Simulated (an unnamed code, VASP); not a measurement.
Be2H in VASP and in the unnamed code

Contents of INCAR:

```
PREC = Accurate ; ENCUT = 600
EDIFF = 1E-6 ; ISMEAR = 0
SIGMA = 0.1 ; LREAL = F
LASPH = T ; NELM = 100
ALGO = Normal ; ISIF = 3
LWAVE = F ; LCHARG = F
GGA = PE ; IBRION = 2
NSW = 90 ; EDIFFG = -0.04
```

KPOINTS

```
regular mesh
0
Gamma
  6 6 4
```

The input POSCAR:

```
Be2H
1.0
    3.3136818800      0.0000000000      0.0000000000
   -1.6568409400      2.8697326900      0.0000000000
    0.0000000000      0.0000000000      4.2906776100
Be H
4 2
Direct
    0.5000000000      0.0000000000      0.0000000000
    0.0000000000      0.5000000000      0.0000000000
    0.5000000000      0.5000000000      0.0000000000
    0.0000000000      0.0000000000      0.0000000000
    0.0000000000      0.0000000000      0.2873893000
    0.0000000000      0.0000000000      0.7126107000
```

Input for the unnamed code:

```yaml
crystal:
  lattice:
    - [3.31368188, 0.0, 0.0]
    - [-1.65684094, 2.86973269, 0.0]
    - [0.0, 0.0, 4.29067761]
  atoms:
    - { symbol: Be, position: [0.5, 0.0, 0.0] }
    - { symbol: Be, position: [0.0, 0.5, 0.0] }
    - { symbol: Be, position: [0.5, 0.5, 0.0] }
    - { symbol: Be, position: [0.0, 0.0, 0.0] }
    - { symbol: H, position: [0.0, 0.0, 0.2873893] }
    - { symbol: H, position: [0.0, 0.0, 0.7126107] }
basis:
  ecutwfc: 420
kpoints:
  mp_grid: { grid: [6, 6, 4] }
hamiltonian:
  xc: pbe
scf:
  occupations: { method: gaussian, width: 0.1 }
  lower_state_search: "off"
output:
  forces: true
  stress: true
  eigenvalues: true
relax:
  adjacent_minimum: "off"
  f_tol: 0.04
  max_steps: 70
  cell: { stress_tol: 0.4 }
```

Alike in both runs: task relaxation of cell and atoms; functional PBE; k mesh 6 × 6 × 4; occupations gaussian, width 0.1 eV; no spin polarisation.

|  | VASP | unnamed code |
| --- | --- | --- |
| version | VASP 6.6.1 | unnamed code |
| potentials or method | VASP PAW PBE potentials, release 64 (Be, H) | scalar-relativistic, plane waves, PAW |
| plane-wave cutoff (eV) | 600 | 420 |
| valence electrons in the cell | 10 | 10 |

The unnamed code gave:

- gap on the k mesh at the Fermi level, each at its own relaxed structure (eV): none
- relaxed volume (Å³/atom): 19.00
- relaxed length of the cell vector where the two differ most in proportion (Å): 7.291

Estimate VASP's values.

gap on the k mesh at the Fermi level, each at its own relaxed structure (eV): none; relaxed volume (Å³/atom): 16.75; relaxed length of the cell vector where the two differ most in proportion (Å): 6.445.

A gap of «none» marks a metal or a gap that the smearing closes. One of these differences is far larger than is usual between the two programs; its cause wasn't traced.

The k mesh is coarse, so the values compare programs but aren't converged. Noted on VASP's run: the volume moved by over 15 %.

Run times:

|  | VASP | unnamed code |
| --- | --- | --- |
| wall time | not given | 80 s |
| run on | 1 core | 1 thread |
| processor | Intel Xeon 8259CL | Arm Neoverse N1 |
| launch command | `mpirun -np 1 vasp_std > vasp.out` | `dft run input.yaml --threads 1 --pin off --max-ram 2560MiB --backend cpu --events-out ev --progress --plain --runs-dir out` |

Each time is that of a single run on a shared host, so it is rough. The unnamed code's time covers its whole relaxation, of 35 steps. The unnamed code was a development build. These times show the scale of the cost.
